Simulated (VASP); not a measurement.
# FeO: single point with revPBE

The system is FeO.

```
Fe O
1.0
     0.00000    2.15540    2.15540
     2.15540    0.00000    2.15540
     2.15540    2.15540    0.00000
Fe O
1 1
Direct
  0.00000 0.00000 0.00000
  0.50000 0.50000 0.50000
```

```
Program                : VASP 6.6.1
Task                   : single point
Functional             : revPBE
Potentials or basis    : VASP PAW PBE potentials, release 64 (Fe, O)
Cutoff                 : 600 eV
k mesh                 : 7 × 7 × 7
Occupations            : gaussian, width 0.3 eV
Spin                   : collinear spin, ferromagnetic start
Starting moments       : [4.5, 0.0] μB
Dipole correction      : no
Further INCAR settings : ALGO = Normal; EDIFF = 1e-06; NBANDS = 18
```

* Pressure: 3.9 GPa
* Band gap on the k mesh: zero (filled and empty bands overlap)
* Net moment: 4.00 μB per cell
* Site moments: Fe +3.62; O +0.30 μB
* Valence electrons inside the program's atomic spheres: Fe 6.72; O 5.00

Levels at points of the mesh, in eV from the Fermi level:
Spin up:
```csv
k point,band 6,band 7,band 8,band 9,band 10,band 11,band 12,band 13
"(0.00, 0.00, 0.00)",-3.79,-3.79,-3.70,-3.70,0.12,15.51,17.07,17.07
```
Spin down:
```
           k point  band 2  band 3  band 4  band 5  band 6  band 7  band 8  band 9
(0.00, 0.00, 0.00)   -3.24   -3.24   -3.24   -0.69   -0.69   -0.69    0.26    0.26
```

Wall time 25 s on 1 thread of Intel Xeon 8481C (shared host), peak memory 0.15 GiB.

Caveat: the k points lie up to 0.36 Å⁻¹ apart, too coarse for converged energies and pressures of a metal; so wide a smearing shifts energies and pressures; the PAW data sets were made with another functional, which shifts forces and pressure a little; a cell with one magnetic atom can't hold antiferromagnetic order, which such compounds often take; semilocal functionals often make such compounds metallic where correlation or magnetic order opens a gap, which also shifts bond lengths. With open d or f shells a metallic result of revPBE can be an artefact of self-interaction; +U or a hybrid may open a gap.
